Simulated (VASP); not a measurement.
Crystal: Ge.

```
Ge
1.0
     0.00000    2.88598    2.88598
     2.88598    0.00000    2.88598
     2.88598    2.88598    0.00000
Ge
2
Direct
  0.50000 0.50000 0.50000
  0.75000 0.75000 0.75000
```

Base run:

```yaml
Program: VASP 6.6.1
Functional: PBE
Potentials_or_basis: VASP PAW PBE potentials, release 64 (Ge_d)
Cutoff: 500 eV
k_mesh: 10 × 10 × 10
Occupations: fermi-dirac, width 0.1 eV
Spin: no spin polarisation
```

Its results: band gap on the k mesh zero (filled and empty bands touch); pressure -0.4 GPa.

Q: The run is repeated on the same cell with these changes: occupations from fermi-dirac, width 0.1 eV to fermi-dirac, width 1 eV. What comes out?

A: Band gap on the k mesh zero (filled and empty bands touch); pressure 4.7 GPa.

Caveats: semilocal functionals underestimate gaps, and a narrow one can read as zero; the cell stands under pressure (at least some runs); so wide a smearing shifts energies and pressures (at least some runs).

Run times: of two timed runs behind this (PBE single point; inputs of 2 atoms), the shorter took 23 s of wall time and the longer 73 s, on one MPI rank of Intel Xeon 8481C. Launch command: `mpirun -np 1 vasp_std > vasp.out`. The hosts were shared with other jobs.
